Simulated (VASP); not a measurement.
# B2Te (P-6m2) in VASP: a series of runs

B2Te is run at these levels: PBE+D3(BJ), PBE; tasks: single point.

Everything below comes from runs of VASP 6.6.1. Logs are shortened: lines on timing, memory, paths and dates and some standing lists are left out, and cuts for length are marked.

### Step 1. The cell of the first run

It takes space group P-6m2 (No. 187, hexagonal). Conventional cell: a = 3.430 Å, b = 3.430 Å, c = 4.529 Å, α = 90.00°, β = 90.00°, γ = 120.00°. B (site symmetry 3m) has 1 B at 1.63 Å within 2.2 Å. Within 3.2 Å of Te (site symmetry -6m2) lie 6 B at 2.45 Å.

### Step 2. Single point, PBE+D3(BJ)

INCAR

```
SYSTEM = B2Te
  ALGO = Normal
  EDIFF = 1E-6
  ENCUT = 500
  GGA = PE
  GGA_COMPAT = .FALSE.
  ISIF = 2
  ISMEAR = 0
  IVDW = 12
  LASPH = .TRUE.
  LCHARG = .FALSE.
  LREAL = .FALSE.
  LWAVE = .FALSE.
  NBANDS = 13
  NELM = 120
  PREC = Accurate
  SIGMA = 0.1
```

KPOINTS

```
k-points
0
G
  18 18 10
  0 0 0
```

POSCAR

```
B2Te
1.0
    3.4296746269      0.0000000000      0.0000000000
   -1.7148373135      2.9701853536      0.0000000000
    0.0000000000      0.0000000000      4.5289056425
B Te
2 1
Direct
    0.6666666667      0.3333333333      0.6800046318
    0.6666666667      0.3333333333      0.3199953682
    0.0000000000      0.0000000000      0.0000000000
```

Potentials or basis: VASP PAW PBE potentials, release 64 (B, Te).

Run with:

```
> cat potpaw_PBE.64/B/POTCAR potpaw_PBE.64/Te/POTCAR > POTCAR
> mpirun -np 1 vasp_std > vasp.out
```

OUTCAR:

```text
SYSTEM = B2Te
   EDIFF = 1E-6
   ENCUT = 500
   GGA = PE
   ISIF = 2
   ISMEAR = 0
   IVDW = 12
   LASPH = .TRUE.
   LREAL = .FALSE.
   NELM = 120
   PREC = Accurate
 IVDW          = 12

 ion  position               nearest neighbor table
   1  0.667  0.333  0.680-   2 1.63   3 2.45   3 2.45   3 2.45
   2  0.667  0.333  0.320-   1 1.63   3 2.45   3 2.45   3 2.45
   3  0.000  0.000  0.000-   1 2.45   2 2.45   1 2.45   2 2.45   1 2.45   2 2.45

  LATTYP: Found a hexagonal cell.
 ALAT       =     3.4296746269
 C/A-ratio  =     1.3205059183

  Lattice vectors:

 A1 = (   3.4296746269,   0.0000000000,   0.0000000000)
 A2 = (  -1.7148373135,   2.9701853536,   0.0000000000)
 A3 = (   0.0000000000,   0.0000000000,   4.5289056425)

Analysis of symmetry for initial positions (statically):
=====================================================================
 Subroutine PRICEL returns:
 Original cell was already a primitive cell.

 Routine SETGRP: Setting up the symmetry group for a
 hexagonal supercell.

 Subroutine GETGRP returns: Found 12 space group operations
 (whereof 12 operations were pure point group operations)
 out of a pool of 24 trial point group operations.

The static configuration has the point symmetry D_3h.

Analysis of symmetry for dynamics (positions and initial velocities):
=====================================================================
 Subroutine PRICEL returns:
 Original cell was already a primitive cell.

 Routine SETGRP: Setting up the symmetry group for a
 hexagonal supercell.

 Subroutine GETGRP returns: Found 12 space group operations
 (whereof 12 operations were pure point group operations)
 out of a pool of 24 trial point group operations.

The dynamic configuration has the point symmetry D_3h.

 Subroutine INISYM returns: Found 12 space group operations
 (whereof 12 operations are pure point group operations),
 and found     1 'primitive' translations

----------------------------------------------------------------------------------------

                                     Primitive cell

  volume of cell :      46.1349

  direct lattice vectors                    reciprocal lattice vectors
     3.429674627  0.000000000  0.000000000     0.291572848  0.168339663  0.000000000
    -1.714837313  2.970185354  0.000000000     0.000000000  0.336679325  0.000000000
     0.000000000  0.000000000  4.528905642     0.000000000  0.000000000  0.220803894

  length of vectors
     3.429674627  3.429674627  4.528905642     0.336679325  0.336679325  0.220803894

  position of ions in fractional coordinates (direct lattice)
     0.666666667  0.333333333  0.680004632
     0.666666667  0.333333333  0.319995368
     0.000000000  0.000000000  0.000000000

  ion indices of the primitive-cell ions
   primitive index   ion index
                 1           1
                 2           2
                 3           3

----------------------------------------------------------------------------------------

 KPOINTS: k-points

Automatic generation of k-mesh.
 Grid dimensions read from file:
 generate k-points for:   18   18   10

 Generating k-lattice:

  Cartesian coordinates                     Fractional coordinates (reciprocal lattice)
     0.016198492  0.009352203  0.000000000     0.055555556  0.000000000  0.000000000
     0.000000000  0.018704407  0.000000000     0.000000000  0.055555556  0.000000000
     0.000000000  0.000000000  0.022080389     0.000000000  0.000000000  0.100000000

  Length of vectors
     0.018704407  0.018704407  0.022080389

  Shift w.r.t. Gamma in fractional coordinates (k-lattice)
     0.000000000  0.000000000  0.000000000

 Subroutine IBZKPT returns following result:
 ===========================================

 Found    222 irreducible k-points:

 Following reciprocal coordinates:
            Coordinates               Weight
  0.000000  0.000000  0.000000      1.000000
  0.055556 -0.000000  0.000000      6.000000
  0.111111 -0.000000  0.000000      6.000000
  0.166667 -0.000000  0.000000      6.000000
  0.222222  0.000000  0.000000      6.000000
  0.277778  0.000000  0.000000      6.000000
[... 16 lines left out ...]
  0.333333  0.111111  0.000000     12.000000
  0.388889  0.111111  0.000000     12.000000
 [... further k-points ...]
   k-points           NKPTS =    222   k-points in BZ     NKDIM =    222   number of bands    NBANDS=     13
   number of dos      NEDOS =    301   number of ions     NIONS =      3
   total plane-waves  NPLWV =  28224
   dimension x,y,z NGX =    28 NGY =   28 NGZ =   36
   dimension x,y,z NGXF=    56 NGYF=   56 NGZF=   72
   ions per type =               2   1
   NGX,Y,Z   is equivalent  to a cutoff of  13.57, 13.57, 13.21 a.u.
   NGXF,Y,Z  is equivalent  to a cutoff of  27.14, 27.14, 26.43 a.u.
 SYSTEM =  B2Te
   PREC   = accura    normal or accurate (medium, high low for compatibility)
   ISTART =      0    job   : 0-new  1-cont  2-samecut
   ICHARG =      2    charge: 1-file 2-atom 10-const
   ISPIN  =      1    spin polarized calculation?
   LNONCOLLINEAR =      F non collinear calculations
   LSORBIT =      F    spin-orbit coupling
   LASPH  =      T    aspherical Exc in radial PAW
   ENCUT  =  500.0 eV  36.75 Ry    6.06 a.u.   6.25  6.25  8.26*2*pi/ulx,y,z
   NELM   =    120;   NELMIN=  2; NELMDL= -5     # of ELM steps
   EDIFF  = 0.1E-05   stopping-criterion for ELM
   LREAL  =      F    real-space projection
   EDIFFG = 0.1E-04   stopping-criterion for IOM
   NSW    =      0    number of steps for IOM
   IBRION =     -1    ionic relax: 0-MD 1-quasi-New 2-CG
   NFREE  =      0    steps in history (QN), initial steepest desc. (CG)
   ISIF   =      2    stress and relaxation
   ISYM   =      2    0-nonsym 1-usesym 2-fastsym
   POTIM  = 0.5000    time-step for ionic-motion
   TEBEG  =    0.0;   TEEND  =   0.0 temperature during run
   PSTRESS=    0.0 pullay stress
   NELECT =      12.0000    total number of electrons
   NUPDOWN=      -1.0000    fix difference up-down
   EMIN   =  10.00;   EMAX   =-10.00  energy-range for DOS
   EFERMI =   0.00;   METHOD = LEGACY
   ISMEAR =     0;   SIGMA  =   0.10  broadening in eV -4-tet -1-fermi 0-gaus
   EFERMI_NEDOS =   21; number of points for ismear=-14 and -15
   IALGO  =     38    algorithm
   IMIX   =      4    mixing-type and parameters
     AMIX     =   0.40;   BMIX     =  1.00
     AMIX_MAG =   1.60;   BMIX_MAG =  1.00
  volume/ion in A,a.u.               =      15.38       103.78
  Fermi-wavevector in a.u.,A,eV,Ry     =   1.045022  1.974805 14.858521  1.092070
  Thomas-Fermi vector in A             =   2.179800
   LORBIT       =      0    0 simple, 1 ext, 2 COOP (PROOUT), +10 PAW based schemes
   GGA     = PE    functional components
   LHFCALC =     F    Hartree Fock is set to
   AEXX    =    0.0000 exact exchange contribution
   IVDW    =    12    specifies the selected vdW correction
   LEPSILON=     F    determine dielectric tensor
   LRPA    =     F    only Hartree local field effects (RPA)
 non-spin polarized calculation
 Gauss-broadening in eV      SIGMA  =   0.10
  energy-cutoff  :      500.00
  volume of cell :       46.13
 maximum number of plane-waves:      1191
 NGX is ok and might be reduce to    28

 number of electron      12.0000000 magnetization

 Free energy of the ion-electron system (eV)
  ---------------------------------------------------
  ext. energy  EPLUGINS =         0.00000000
  ---------------------------------------------------
  free energy    TOTEN  =       -12.75081273 eV

  energy without entropy =      -12.74098454  energy(sigma->0) =      -12.74589863

 E-fermi :   6.9999     XC(G=0): -10.3175

 val. band max:        6.9906201534   @ k =   0.2222   0.1667   0.0000
 cond. band min:       7.0070556314   @ k =   0.2222   0.1111   0.5000
 fundamental gap:      0.0164354780
 Fermi energy:         6.9998758907

 k-point     1 :       0.0000    0.0000    0.0000
  band No.  band energies     occupation
      1      -8.1350      2.00000
      2      -0.1670      2.00000
      3       0.0138      2.00000
      4       5.9209      2.00000
      5       5.9209      2.00000
      6       9.1121      0.00000
      7       9.6975      0.00000
      8       9.6975      0.00000
      9      11.5142      0.00000
     10      11.5142      0.00000
     11      13.6884      0.00000
     12      13.7222      0.00000
     13      15.3439      0.00000

 k-point     2 :       0.0556   -0.0000    0.0000
  band No.  band energies     occupation
      1      -8.0876      2.00000
      2      -0.1476      2.00000
      3       0.0603      2.00000
      4       5.5173      2.00000
      5       5.8007      2.00000
      6       9.1043      0.00000
      7       9.8265      0.00000
      8       9.8314      0.00000
      9      11.1908      0.00000
     10      11.4759      0.00000
     11      13.6860      0.00000
     12      13.9259      0.00000
     13      15.4721      0.00000

 k-point     3 :       0.1111   -0.0000    0.0000
  band No.  band energies     occupation
      1      -7.9458      2.00000
      2      -0.0952      2.00000
      3       0.1992      2.00000
      4       4.6039      2.00000
      5       5.4954      2.00000
      6       8.8345      0.00000
      7      10.1467      0.00000
      8      10.1948      0.00000
      9      10.4623      0.00000
     10      11.3697      0.00000
     11      13.7550      0.00000
     12      14.2716      0.00000
     13      15.7715      0.00000

 k-point     4 :       0.1667   -0.0000    0.0000
  band No.  band energies     occupation
      1      -7.7115      2.00000
      2      -0.0326      2.00000
      3       0.4287      2.00000
      4       3.5379      2.00000
      5       5.1060      2.00000
      6       8.4073      0.00000
      7       9.5793      0.00000
      8      10.3544      0.00000
      9      10.5256      0.00000
     10      11.2168      0.00000
     11      14.0988      0.00000
     12      14.4685      0.00000
     13      16.0308      0.00000

 k-point     5 :       0.2222    0.0000    0.0000
  band No.  band energies     occupation
      1      -7.3886      2.00000
      2      -0.0238      2.00000
      3       0.7450      2.00000
      4       2.5262      2.00000
      5       4.7085      2.00000
      6       7.9461      0.00000
      7       8.6421      0.00000
      8      10.1836      0.00000
      9      10.8539      0.00000
     10      11.0427      0.00000
     11      14.4472      0.00000
     12      14.7453      0.00000
     13      16.1768      0.00000
[... 257 lines left out ...]
 k-point    22 :       0.2778    0.1111    0.0000
  band No.  band energies     occupation
      1      -6.3860      2.00000
      2      -0.8237      2.00000
      3       1.5762      2.00000
      4       1.7369      2.00000
      5       3.1611      2.00000
      6       6.7342      1.99983
      7       7.5673      0.00000
      8       9.7778      0.00000
      9      10.0652      0.00000
     10      11.1872      0.00000
     11      14.8321      0.00000
     12      15.1057      0.00000
     13      16.9151      0.00000

 k-point    23 :       0.3333    0.1111    0.0000
  band No.  band energies     occupation
      1      -5.8919      2.00000
      2      -1.5260      2.00000
      3       1.5386      2.00000
      4       2.2411      2.00000
      5       2.9408      2.00000
      6       5.9383      2.00000
      7       7.2113      0.00279
      8       9.5958      0.00000
      9       9.8771      0.00000
     10      11.1868      0.00000
     11      14.7619      0.00000
     12      15.4487      0.00000
     13      17.5224      0.00000

 k-point    24 :       0.3889    0.1111    0.0000
  band No.  band energies     occupation
      1      -5.4549      2.00000
      2      -2.1326      2.00000
      3       1.5600      2.00000
      4       2.7135      2.00000
      5       2.8268      2.00000
      6       5.2846      2.00000
      7       6.9653      1.37533
      8       9.4800      0.00000
      9       9.7622      0.00000
     10      11.1507      0.00000
     11      14.7062      0.00000
     12      15.6203      0.00000
     13      18.3039      0.00000

 [... further k-points ...]

------------------------ aborting loop because EDIFF is reached ----------------------------------------

 Edisp (eV)   -0.88855

 E8    (eV) :    -0.3599

  FORCE on cell =-STRESS in cart. coord.  units (eV):
  Direction    XX          YY          ZZ          XY          YZ          ZX
  --------------------------------------------------------------------------------------
  -------------------------------------------------------------------------------------
  Total      -0.86704    -0.86704    -0.89595     0.00000    -0.00000     0.00000
  in kB     -30.11058   -30.11058   -31.11476     0.00000    -0.00000     0.00000
  external pressure =      -30.45 kB  Pullay stress =        0.00 kB

 VOLUME and BASIS-vectors are now :
 -----------------------------------------------------------------------------
  energy-cutoff  :      500.00
  volume of cell :       46.13
      direct lattice vectors                 reciprocal lattice vectors
     3.429674627  0.000000000  0.000000000     0.291572848  0.168339663  0.000000000
    -1.714837313  2.970185354  0.000000000     0.000000000  0.336679325  0.000000000
     0.000000000  0.000000000  4.528905642     0.000000000  0.000000000  0.220803894

 POSITION                                       TOTAL-FORCE (eV/Angst)
 -----------------------------------------------------------------------------------
      1.71484      0.99006      3.07968         0.000000      0.000000     -0.025362
      1.71484      0.99006      1.44923         0.000000      0.000000      0.025362
      0.00000      0.00000      0.00000        -0.000000     -0.000000      0.000000
 -----------------------------------------------------------------------------------
    total drift:                                0.000000     -0.000000      0.000000

  FREE ENERGIE OF THE ION-ELECTRON SYSTEM (eV)
  ---------------------------------------------------
  free  energy   TOTEN  =       -13.6393675510 eV

  energy  without entropy=      -13.6295393681  energy(sigma->0) =      -13.63445346
```

Run time: 1.7 min. Hardware: 1 thread of Intel Xeon 8481C, shared host; peak memory 0.28 GiB.

What came out:

```
Free energy                : -13.6394 eV
Pressure                   : -3.0 GPa
Largest force              : 0.025 eV/Å
Band gap on the k mesh     : zero (bands 6 and 7 overlap by 2.92 eV)
Dispersion energy per atom : -0.296 eV
```

Forces on the atoms (eV/Å):
```
B    0.000  0.000 -0.025
B    0.000  0.000  0.025
Te   0.000  0.000  0.000
```

Stress tensor (GPa, compression positive):
```
-3.01  0.00  0.00
 0.00 -3.01  0.00
 0.00  0.00 -3.11
```

Levels at points of the mesh, in eV from the Fermi level:
| k point | band 4 | band 5 | band 6 | band 7 | band 8 | band 9 |
| --- | --- | --- | --- | --- | --- | --- |
| (0.00, 0.00, 0.00) | -1.08 | -1.08 | 2.11 | 2.70 | 2.70 | 4.51 |
| (0.50, 0.00, 0.00) | -4.20 | -3.36 | -2.00 | -0.52 | 1.90 | 3.51 |
| (0.00, 0.00, 0.50) | -0.02 | -0.02 | 0.88 | 0.88 | 1.42 | 4.53 |
| (0.50, 0.00, 0.50) | -5.41 | -2.46 | -0.16 | -0.14 | 1.24 | 3.96 |

Caveat: the cell stands under tension; spin-orbit coupling is left out, which moves the levels of the heavy elements.

### Step 3. Single point, PBE

This run uses another cell than the first one, of 13.25 Å³/atom.

INCAR

```
PREC = Accurate
ENCUT = 500
EDIFF = 1E-6
ISMEAR = 0
SIGMA = 0.1
LREAL = F
LASPH = T
NELM = 120
ALGO = Normal
ISIF = 2
LWAVE = F
LCHARG = F
GGA = PE
NBANDS = 13
GGA_COMPAT = F
```

KPOINTS

```
regular mesh
0
Gamma
  6 6 4
```

POSCAR

```
B2Te
1.0
    3.0766687000      0.0000000000      0.0000000000
   -1.5383343500      2.6644732500      0.0000000000
    0.0000000000      0.0000000000      4.8500064000
B Te
2 1
Direct
    0.6666666700      0.3333333300      0.7249647000
    0.6666666700      0.3333333300      0.2750353000
    0.0000000000      0.0000000000      0.0000000000
```

Potentials or basis: VASP PAW PBE potentials, release 64 (B, Te).

Run with:

```
> cat potpaw_PBE.64/B/POTCAR potpaw_PBE.64/Te/POTCAR > POTCAR
> mpirun -np 1 vasp_std > vasp.out
```

Run time: 13 s. Hardware: 1 thread of Intel Xeon 8481C, shared host; peak memory 0.15 GiB.

The run converged. Its results:

| Property | Result |
| --- | --- |
| Free energy | -10.2600 eV |
| Pressure | 28.7 GPa |
| Largest force | 4.466 eV/Å |
| Band gap on the k mesh | zero (bands 6 and 7 overlap by 4.66 eV) |

Forces in eV/Å, atoms in the order of the input:
```
B    0.000  0.000 -4.466
B    0.000  0.000  4.466
Te   0.000  0.000  0.000
```

Stress tensor (GPa, compression positive):
```
47.17  0.00  0.00
 0.00 47.17  0.00
 0.00  0.00 -8.20
```

Levels at points of the mesh, in eV from the Fermi level:
| k point | band 2 | band 3 | band 4 | band 5 | band 6 | band 7 | band 8 | band 9 | band 10 | band 11 |
| --- | --- | --- | --- | --- | --- | --- | --- | --- | --- | --- |
| (0.00, 0.00, 0.00) | -9.85 | -6.57 | -0.31 | -0.31 | 3.35 | 3.35 | 3.81 | 4.35 | 4.35 | 5.83 |
| (0.50, 0.00, 0.00) | -11.47 | -6.17 | -3.96 | -3.80 | -3.74 | 0.36 | 1.72 | 2.11 | 6.62 | 6.69 |
| (0.00, 0.00, 0.50) | -11.23 | -2.73 | 0.10 | 0.10 | 0.38 | 2.26 | 2.26 | 3.88 | 4.79 | 4.79 |
| (0.50, 0.00, 0.50) | -11.30 | -7.41 | -5.73 | -3.45 | -0.02 | 0.83 | 1.59 | 3.31 | 4.65 | 5.19 |

Caveat: the k points lie up to 0.39 Å⁻¹ apart, too coarse for converged energies and pressures of a metal; spin-orbit coupling is left out, which moves the levels of the heavy elements; forces of over 1 eV/Å act on the atoms, so gaps and moduli don't describe the material at rest.

The gap in the log of VASP goes by the Fermi energy; the results here count the filled bands.